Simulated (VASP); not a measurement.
# FrF (Pm-3m) in VASP: further runs, part 3 of 3

VASP 6.6.1. Earlier steps stand in the parts before.

## Step 5: Single point, PBEsol (24.81 Å³/atom)

This run uses another cell than the first one, of 24.81 Å³/atom.

The input, INCAR:

```
SYSTEM = FrF
ALGO = Normal
EDIFF = 1E-6
ENCUT = 600
GGA = PS
GGA_COMPAT = .FALSE.
ISIF = 2
ISMEAR = 0
LASPH = .TRUE.
LCHARG = .TRUE.
LELF = .TRUE.
LREAL = .FALSE.
LVHAR = .TRUE.
LWAVE = .FALSE.
NBANDS = 15
NELM = 120
PREC = Accurate
SIGMA = 0.05
```

The input, KPOINTS:

```
k-points
0
G
  6 6 6
  0 0 0
```

The input, POSCAR:

```
FrF
1.0
    3.6745384407      0.0000000000      0.0000000000
    0.0000000000      3.6745384407      0.0000000000
    0.0000000000      0.0000000000      3.6745384407
Fr F
1 1
Direct
    0.0000000000      0.0000000000      0.0000000000
    0.5000000000      0.5000000000      0.5000000000
```

Potentials or basis: VASP PAW PBE potentials, release 64 (Fr_sv, F).

Launch:

```console
cat potpaw_PBE.64/Fr_sv/POTCAR potpaw_PBE.64/F/POTCAR > POTCAR
mpirun -np 1 vasp_std > vasp.out
```

OUTCAR:

```text
SYSTEM = FrF
   EDIFF = 1E-6
   ENCUT = 600
   GGA = PS
   ISIF = 2
   ISMEAR = 0
   LASPH = .TRUE.
   LREAL = .FALSE.
   NELM = 120
   PREC = Accurate

 ion  position               nearest neighbor table
   1  0.000  0.000  0.000-
   2  0.500  0.500  0.500-

  LATTYP: Found a simple cubic cell.
 ALAT       =     3.6745384407

  Lattice vectors:

 A1 = (   3.6745384407,   0.0000000000,   0.0000000000)
 A2 = (   0.0000000000,   3.6745384407,   0.0000000000)
 A3 = (   0.0000000000,   0.0000000000,   3.6745384407)

Analysis of symmetry for initial positions (statically):
=====================================================================
 Subroutine PRICEL returns:
 Original cell was already a primitive cell.

 Routine SETGRP: Setting up the symmetry group for a
 simple cubic supercell.

 Subroutine GETGRP returns: Found 48 space group operations
 (whereof 48 operations were pure point group operations)
 out of a pool of 48 trial point group operations.

The static configuration has the point symmetry O_h .

Analysis of symmetry for dynamics (positions and initial velocities):
=====================================================================
 Subroutine PRICEL returns:
 Original cell was already a primitive cell.

 Routine SETGRP: Setting up the symmetry group for a
 simple cubic supercell.

 Subroutine GETGRP returns: Found 48 space group operations
 (whereof 48 operations were pure point group operations)
 out of a pool of 48 trial point group operations.

The dynamic configuration has the point symmetry O_h .

 Subroutine INISYM returns: Found 48 space group operations
 (whereof 48 operations are pure point group operations),
 and found     1 'primitive' translations

----------------------------------------------------------------------------------------

                                     Primitive cell

  volume of cell :      49.6145

  direct lattice vectors                    reciprocal lattice vectors
     3.674538441  0.000000000  0.000000000     0.272143023  0.000000000  0.000000000
     0.000000000  3.674538441  0.000000000     0.000000000  0.272143023  0.000000000
     0.000000000  0.000000000  3.674538441     0.000000000  0.000000000  0.272143023

  length of vectors
     3.674538441  3.674538441  3.674538441     0.272143023  0.272143023  0.272143023

  position of ions in fractional coordinates (direct lattice)
     0.000000000  0.000000000  0.000000000
     0.500000000  0.500000000  0.500000000

  ion indices of the primitive-cell ions
   primitive index   ion index
                 1           1
                 2           2

----------------------------------------------------------------------------------------

 KPOINTS: k-points

Automatic generation of k-mesh.
 Grid dimensions read from file:
 generate k-points for:    6    6    6

 Generating k-lattice:

  Cartesian coordinates                     Fractional coordinates (reciprocal lattice)
     0.045357171  0.000000000  0.000000000     0.166666667  0.000000000  0.000000000
     0.000000000  0.045357171  0.000000000     0.000000000  0.166666667  0.000000000
     0.000000000  0.000000000  0.045357171     0.000000000  0.000000000  0.166666667

  Length of vectors
     0.045357171  0.045357171  0.045357171

  Shift w.r.t. Gamma in fractional coordinates (k-lattice)
     0.000000000  0.000000000  0.000000000

 Subroutine IBZKPT returns following result:
 ===========================================

 Found     20 irreducible k-points:

 Following reciprocal coordinates:
            Coordinates               Weight
  0.000000  0.000000  0.000000      1.000000
  0.166667  0.000000  0.000000      6.000000
  0.333333  0.000000  0.000000      6.000000
  0.500000  0.000000  0.000000      3.000000
  0.166667  0.166667  0.000000     12.000000
  0.333333  0.166667  0.000000     24.000000
[... 12 lines left out ...]
  0.500000  0.500000  0.333333      6.000000
  0.500000  0.500000  0.500000      1.000000
   k-points           NKPTS =     20   k-points in BZ     NKDIM =     20   number of bands    NBANDS=     15
   number of dos      NEDOS =    301   number of ions     NIONS =      2
   total plane-waves  NPLWV =  27000
   dimension x,y,z NGX =    30 NGY =   30 NGZ =   30
   dimension x,y,z NGXF=    60 NGYF=   60 NGZF=   60
   ions per type =               1   1
   NGX,Y,Z   is equivalent  to a cutoff of  13.57, 13.57, 13.57 a.u.
   NGXF,Y,Z  is equivalent  to a cutoff of  27.15, 27.15, 27.15 a.u.
 SYSTEM =  FrF
   PREC   = accura    normal or accurate (medium, high low for compatibility)
   ISTART =      0    job   : 0-new  1-cont  2-samecut
   ICHARG =      2    charge: 1-file 2-atom 10-const
   ISPIN  =      1    spin polarized calculation?
   LNONCOLLINEAR =      F non collinear calculations
   LSORBIT =      F    spin-orbit coupling
   LASPH  =      T    aspherical Exc in radial PAW
   ENCUT  =  600.0 eV  44.10 Ry    6.64 a.u.   7.34  7.34  7.34*2*pi/ulx,y,z
   NELM   =    120;   NELMIN=  2; NELMDL= -5     # of ELM steps
   EDIFF  = 0.1E-05   stopping-criterion for ELM
   LREAL  =      F    real-space projection
   EDIFFG = 0.1E-04   stopping-criterion for IOM
   NSW    =      0    number of steps for IOM
   IBRION =     -1    ionic relax: 0-MD 1-quasi-New 2-CG
   NFREE  =      0    steps in history (QN), initial steepest desc. (CG)
   ISIF   =      2    stress and relaxation
   ISYM   =      2    0-nonsym 1-usesym 2-fastsym
   POTIM  = 0.5000    time-step for ionic-motion
   TEBEG  =    0.0;   TEEND  =   0.0 temperature during run
   PSTRESS=    0.0 pullay stress
   NELECT =      16.0000    total number of electrons
   NUPDOWN=      -1.0000    fix difference up-down
   EMIN   =  10.00;   EMAX   =-10.00  energy-range for DOS
[... 5 lines left out ...]
     AMIX     =   0.40;   BMIX     =  1.00
     AMIX_MAG =   1.60;   BMIX_MAG =  1.00
  volume/ion in A,a.u.               =      24.81       167.41
  Fermi-wavevector in a.u.,A,eV,Ry     =   1.122653  2.121506 17.148085  1.260349
  Thomas-Fermi vector in A             =   2.259314
   LORBIT       =      0    0 simple, 1 ext, 2 COOP (PROOUT), +10 PAW based schemes
   GGA     = PS    functional components
   LHFCALC =     F    Hartree Fock is set to
   AEXX    =    0.0000 exact exchange contribution
   IVDW    =     0    specifies the selected vdW correction
   LEPSILON=     F    determine dielectric tensor
   LRPA    =     F    only Hartree local field effects (RPA)
 non-spin polarized calculation
 Gauss-broadening in eV      SIGMA  =   0.05
  energy-cutoff  :      600.00
  volume of cell :       49.61
 maximum number of plane-waves:      1675
 NGX is ok and might be reduce to    30
   NGX = 15   NGY = 15   NGZ = 15

 number of electron      15.9999987 magnetization

 Free energy of the ion-electron system (eV)
  ---------------------------------------------------
  ext. energy  EPLUGINS =         0.00000000
  ---------------------------------------------------
  free energy    TOTEN  =        -7.74359581 eV

  energy without entropy =       -7.74359581  energy(sigma->0) =       -7.74359581

 E-fermi :   0.0971     XC(G=0):  -9.5305

 val. band max:       -0.1616838479   @ k =   0.0000   0.0000   0.0000
 cond. band min:       5.1251610900   @ k =   0.0000   0.0000   0.0000
 fundamental gap:      5.2868449379
 Fermi energy:         0.0970787150

 k-point     1 :       0.0000    0.0000    0.0000
  band No.  band energies     occupation
      1     -21.2621      2.00000
      2     -18.8246      2.00000
      3      -3.9350      2.00000
      4      -3.9350      2.00000
      5      -3.9350      2.00000
      6      -0.1617      2.00000
      7      -0.1617      2.00000
      8      -0.1617      2.00000
      9       5.1252      0.00000
     10       6.0047      0.00000
     11       6.0047      0.00000
     12      14.1857      0.00000
     13      14.1857      0.00000
     14      14.1889      0.00000
     15      14.2763      0.00000
[... 325 lines left out ...]
 k-point    20 :       0.5000    0.5000    0.5000
  band No.  band energies     occupation
      1     -20.5305      2.00000
      2     -18.8819      2.00000
      3      -5.4277      2.00000
      4      -5.4277      2.00000
      5      -5.4277      2.00000
      6      -1.2717      2.00000
      7      -1.2717      2.00000
      8      -1.2717      2.00000
      9       7.9800      0.00000
     10       7.9800      0.00000
     11       7.9800      0.00000
     12      12.9046      0.00000
     13      14.8080      0.00000
     14      14.8080      0.00000
     15      14.8080      0.00000

------------------------ aborting loop because EDIFF is reached ----------------------------------------

  FORCE on cell =-STRESS in cart. coord.  units (eV):
  Direction    XX          YY          ZZ          XY          YZ          ZX
  --------------------------------------------------------------------------------------
  -------------------------------------------------------------------------------------
  Total        0.1337301      0.1337301      0.1337301     -0.0000000      0.0000000      0.0000000
  in kB        4.3184839      4.3184839      4.3184839     -0.0000000      0.0000000      0.0000000
  external PRESSURE =       4.3184839 kB  Pullay stress =       0.0000000 kB

 VOLUME and BASIS-vectors are now :
 -----------------------------------------------------------------------------
  energy-cutoff  :      600.00
  volume of cell :       49.61
      direct lattice vectors                 reciprocal lattice vectors
     3.674538441  0.000000000  0.000000000     0.272143023  0.000000000  0.000000000
     0.000000000  3.674538441  0.000000000     0.000000000  0.272143023  0.000000000
     0.000000000  0.000000000  3.674538441     0.000000000  0.000000000  0.272143023

 POSITION                                       TOTAL-FORCE (eV/Angst)
 -----------------------------------------------------------------------------------
      0.00000      0.00000      0.00000         0.000000      0.000000      0.000000
      1.83727      1.83727      1.83727         0.000000      0.000000      0.000000
 -----------------------------------------------------------------------------------
    total drift:                                0.000000      0.000000      0.000000

  FREE ENERGIE OF THE ION-ELECTRON SYSTEM (eV)
  ---------------------------------------------------
  free  energy   TOTEN  =        -7.7435958115 eV

  energy  without entropy=       -7.7435958115  energy(sigma->0) =       -7.74359581
```

OSZICAR:

```text
N       E                     dE             d eps       ncg     rms          rms(c)
DAV:   1     0.112789603715E+03    0.11279E+03   -0.77958E+03   600   0.108E+03
DAV:   2    -0.188664083935E+01   -0.11468E+03   -0.10406E+03   860   0.218E+02
DAV:   3    -0.897303407249E+01   -0.70864E+01   -0.70514E+01   838   0.613E+01
DAV:   4    -0.908433101163E+01   -0.11130E+00   -0.11124E+00   912   0.703E+00
DAV:   5    -0.908506460389E+01   -0.73359E-03   -0.73358E-03   854   0.515E-01    0.643E+00
DAV:   6    -0.783974431622E+01    0.12453E+01   -0.32535E+00   642   0.214E+01    0.270E+00
DAV:   7    -0.778315902538E+01    0.56585E-01   -0.30545E-01   706   0.442E+00    0.182E+00
DAV:   8    -0.774409616564E+01    0.39063E-01   -0.10749E-01   677   0.290E+00    0.405E-01
DAV:   9    -0.774342541183E+01    0.67075E-03   -0.18227E-02   825   0.994E-01    0.218E-01
DAV:  10    -0.774358437695E+01   -0.15897E-03   -0.18366E-03   766   0.367E-01    0.846E-02
DAV:  11    -0.774359470633E+01   -0.10329E-04   -0.14022E-04   798   0.106E-01    0.350E-02
DAV:  12    -0.774360226203E+01   -0.75557E-05   -0.51433E-05   789   0.639E-02    0.249E-02
DAV:  13    -0.774359570275E+01    0.65593E-05   -0.13110E-05   754   0.324E-02    0.446E-03
DAV:  14    -0.774359581145E+01   -0.10870E-06   -0.13612E-06   715   0.826E-03
   1 F= -.77435958E+01 E0= -.77435958E+01  d E =-.923052E-15
```

Wall time 17 s (1 thread of Intel Xeon Platinum 8488C (Sapphire Rapids), shared host); peak memory 0.19 GiB.

What came out:

| Item | Value |
| --- | --- |
| Free energy | -7.7436 eV |
| Pressure | 0.4 GPa |
| Band gap on the k mesh | 5.29 eV |

Levels at points of the mesh, in eV from the valence-band top:
```
           k point  band 5  band 6  band 7  band 8  band 9  band 10  band 11  band 12
(0.00, 0.00, 0.00)   -3.77    0.00    0.00    0.00    5.29     6.17     6.17    14.35
(0.50, 0.00, 0.00)   -3.25   -1.03   -0.47   -0.47    7.25     7.55    10.67    11.27
(0.50, 0.50, 0.00)   -2.95   -0.37   -0.12   -0.12    6.12     7.42    10.78    10.78
(0.50, 0.50, 0.50)   -5.27   -1.11   -1.11   -1.11    8.14     8.14     8.14    13.07
```

Caveat: the PAW data sets were made with another functional, which shifts forces and pressure a little; spin-orbit coupling is left out, which moves the levels of the heavy elements.

## Step 6: Summary

| cell | gap on the mesh (eV) | pressure (GPa) |
| --- | --- | --- |
| a = 3.649 Å, 2 atoms | 5.40 | 1.2 |
| a = 3.697 Å, 2 atoms | 5.19 | -0.2 |
| a = 3.702 Å, 2 atoms | 5.16 | -0.2 |
| a = 3.675 Å, 2 atoms | 5.29 | 0.4 |

Alike in all rows: task single point; level PBEsol; potentials or basis VASP PAW PBE potentials, release 64 (Fr_sv, F); no spin polarisation; k mesh 6 × 6 × 6; cutoff (eV) 600; smearing gaussian 0.05 eV.

Caveats: the PAW data sets were made with another functional, which shifts forces and pressure a little; spin-orbit coupling is left out, which moves the levels of the heavy elements.

Total energies depend on the potentials used, so only differences within one code and one set of settings carry meaning.
